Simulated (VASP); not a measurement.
A run of VASP 6.6.1 is set up as follows.

POSCAR

```
HPdS
1.0
    2.4974210000      3.1381300000     -0.0980590000
    2.4394690000     -3.0915910000      0.0536090000
    0.0459730000      0.1259720000     -5.5723070000
H Pd S
2 2 2
Direct
    0.3989450000      0.6116030000      0.7583100000
    0.6378930000      0.4299780000      0.2553760000
    0.9887010000      0.9872030000      0.9939560000
    0.0150730000      0.0250380000      0.4976650000
    0.7875840000      0.2062110000      0.7442300000
    0.2000940000      0.7847100000      0.2341920000
```

The input INCAR.step1:

```
PREC     = Accurate       # precision mode
ENCUT    = 550            # plane-wave cutoff, eV
ISMEAR   = 0              # smearing method
SIGMA    = 0.0901         # smearing width, eV
LREAL    = False          # projectors in reciprocal space
LASPH    = True           # aspherical terms in the spheres
NELM     = 120            # most SCF steps
NBANDS   = 26             # bands
GGA      = PE             # functional
ALGO     = Normal         # electronic algorithm
EDIFF    = 1E-5           # SCF threshold, eV
LWAVE    = True           # write WAVECAR
LCHARG   = False          # write CHGCAR
GGA_COMPAT= False
```

INCAR.step2

```
PREC     = Accurate       # precision mode
ENCUT    = 550            # plane-wave cutoff, eV
EDIFF    = 1E-6           # SCF threshold, eV
ISMEAR   = 0              # smearing method
SIGMA    = 0.0901         # smearing width, eV
LREAL    = False          # projectors in reciprocal space
LASPH    = True           # aspherical terms in the spheres
NELM     = 120            # most SCF steps
ALGO     = Normal         # electronic algorithm
ISIF     = 2              # what is computed and relaxed
LWAVE    = False          # write WAVECAR
LCHARG   = False          # write CHGCAR
METAGGA  = R2SCAN         # meta-GGA
LMIXTAU  = True         
NBANDS   = 26             # bands
ISTART   = 1            
GGA_COMPAT= False
```

KPOINTS

```
Automatic mesh
0
Gamma
  5 5 3
  0 0.5 0
```

Potentials or basis: VASP PAW PBE potentials, release 64 (H, Pd, S).

Command:

```sh
$ cat potpaw_PBE.64/H/POTCAR potpaw_PBE.64/Pd/POTCAR potpaw_PBE.64/S/POTCAR > POTCAR
$ cp INCAR.step1 INCAR
$ mpirun -np 1 vasp_std > vasp.out
$ cp INCAR.step2 INCAR
$ mpirun -np 1 vasp_std > vasp.out
```

**Question.** Estimate the pressure.

**Answer.** 41.8 GPa.

**Question.** Estimate the band gap on the k mesh.

**Answer.** Zero (bands 17 and 18 overlap by 0.68 eV).

**Question.** What does it give for the largest force?

**Answer.** 14.905 eV/Å.

Stress tensor (GPa, compression positive):
```
-4.14 -0.20 -0.01
-0.20 55.32  7.34
-0.01  7.34 74.26
```

Caveat: the k points lie up to 0.38 Å⁻¹ apart, too coarse for converged energies and pressures of a metal; the PAW data sets were made with another functional, which shifts forces and pressure a little.

The r2SCAN single point behind this (6 atoms in its input) took 3.9 min of wall time on one MPI rank of Intel Xeon (Emerald Rapids). The host was shared with other jobs, which can slow a run.
